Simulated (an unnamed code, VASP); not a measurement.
## Two plane-wave programs on Ta2C

```
Ta C
1.0
     3.09530    0.00000    0.00000
    -1.54765    2.68061    0.00000
     0.00000    0.00000    4.92108
Ta C
2 1
Direct
  0.33333 0.66667 0.25288
  0.66667 0.33333 0.74712
  0.90308 0.00000 0.00000
```

Alike in both runs: task single point; functional PBEsol; k mesh 18 × 18 × 10; occupations gaussian, width 0.15 eV; no spin polarisation.

|  | VASP | unnamed code |
| --- | --- | --- |
| version | VASP 6.6.1 | unnamed code |
| potentials or method | VASP PAW PBE potentials, release 64 (Ta_pv, C) | scalar-relativistic, plane waves, PAW |
| plane-wave cutoff (eV) | 600 | 420 |
| valence electrons in the cell | 26 | 30 |

The unnamed code gave:

| Property | Result |
| --- | --- |
| gap on the k mesh at the Fermi level (eV) | none |
| pressure (GPa) | 7.8 |
| traceless stress, the component that is largest in VASP (GPa) | -6.43 |
| rms of the force components (eV/Å) | 2.351 |

Question: What did VASP give for the same quantities?

Answer: gap on the k mesh at the Fermi level (eV): none; pressure (GPa): 8.4; traceless stress, the component that is largest in VASP (GPa): -6.55; rms of the force components (eV/Å): 2.378.

VASP's potentials were made for PBE, not for PBEsol. Atom by atom the forces differ by 0.036 eV/Å (rms over components). A gap of «none» marks a metal or a gap that the smearing closes. VASP's potentials hold 26 valence electrons a cell and the unnamed code's 30, so a difference there can come from the potentials and not from the codes.

Neither program's run includes spin-orbit coupling.

Run times:

|  | VASP | unnamed code |
| --- | --- | --- |
| wall time | not given | 7 s |
| run on | 1 core | 2 threads |
| processor | virtual AMD Turin | AMD EPYC 9R45 (Zen 5) |
| launch command | `mpirun -np 1 vasp_std > vasp.out` | `dft run input.yaml --threads 2 --pin off --max-ram 5120MiB --backend cpu --events-out ev --progress --plain --runs-dir out` |

Each time is that of a single run on a shared host, so it is rough. A time includes anything else that the run computed. The unnamed code was a development build. These times show the scale of the cost.
